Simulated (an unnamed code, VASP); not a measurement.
AgBr in VASP and in the unnamed code

Contents of INCAR:

```
SYSTEM = AgBr
PREC     = Accurate       ! precision mode
ENCUT    = 500            ! plane-wave cutoff, eV
EDIFF    = 1E-6           ! SCF threshold, eV
ISMEAR   = -1             ! smearing method
SIGMA    = 0.05           ! smearing width, eV
LREAL    = .FALSE.        ! projectors in reciprocal space
LASPH    = .TRUE.         ! aspherical terms in the spheres
NELM     = 120            ! most SCF steps
ALGO     = Normal         ! electronic algorithm
ISIF     = 2              ! what is computed and relaxed
LWAVE    = .FALSE.        ! write WAVECAR
LCHARG   = .FALSE.        ! write CHGCAR
GGA      = B5             ! functional
ALDAX    = 1.0          
AGGAX    = 1.0          
AGGAC    = 1.0          
ALDAC    = 0.0          
IVDW     = 13             ! dispersion correction
VDW_S6   = 1.0          
VDW_S8   = 2.34076671   
VDW_A1   = 0.44488865   
VDW_A2   = 4.0933009    
NBANDS   = 16             ! bands
GGA_COMPAT= .FALSE.
```

The input KPOINTS:

```
regular mesh
0
G
  8 8 8
  0 0 0
```

POSCAR

```
AgBr
1.0
    0.0000000000      2.8701500000      2.8701500000
    2.8701500000      0.0000000000      2.8701500000
    2.8701500000      2.8701500000      0.0000000000
Ag Br
1 1
Direct
    0.0000000000      0.0000000000      0.0000000000
    0.5000000000      0.5000000000      0.5000000000
```

Contents of input.yaml:

```yaml
crystal:
  lattice:
    - [0.0, 2.87015, 2.87015]
    - [2.87015, 0.0, 2.87015]
    - [2.87015, 2.87015, 0.0]
  atoms:
    - { symbol: Ag, position: [0.0, 0.0, 0.0] }
    - { symbol: Br, position: [0.5, 0.5, 0.5] }
hamiltonian:
  xc: blyp
  pseudopotentials: { kind: paw }
  dispersion: d4
kpoints:
  mp_grid: { grid: [8, 8, 8] }
scf:
  occupations: { method: fermi_dirac, width: 0.05 }
output:
  forces: true
  stress: true
  eigenvalues: true
  write_density: true
  write_potential: true
  elf: true
  volumetric_format: npy
```

Alike in both runs: task single point; functional BLYP; dispersion D4; k mesh 8 × 8 × 8; occupations fermi-dirac, width 0.05 eV; no spin polarisation.

|  | VASP | unnamed code |
| --- | --- | --- |
| version | VASP 6.6.1 | unnamed code |
| potentials or method | VASP PAW PBE potentials, release 64 (Ag, Br) | unnamed-code PAW |
| plane-wave cutoff (eV) | 500 | 420 |
| valence electrons in the cell | 18 | 26 |

|  | VASP | unnamed code | unnamed code less VASP |
| --- | --- | --- | --- |
| gap on the k mesh at the Fermi level (eV) | 0.75 | 0.72 | -0.027 |
| least direct gap on the mesh (eV) | 2.65 | 2.62 | -0.033 |
| pressure (GPa) | 1.3 | 1.2 | -0.08 |

VASP's potentials were made for PBE, not for BLYP. VASP's potentials hold 18 valence electrons a cell and the unnamed code's 26, so a difference there can come from the potentials and not from the codes.

How long it took:

- unnamed code: 0.99 s of wall time on 2 threads of an AMD EPYC 7B13 (Zen 3), started by `dft run input.yaml --threads 2 --pin off --max-ram 5120MiB --backend cpu --events-out ev --progress --plain --runs-dir out`.

Each time is that of a single run on a shared host, so it is rough. A run may also have computed things that aren't shown. The unnamed code was a development build.
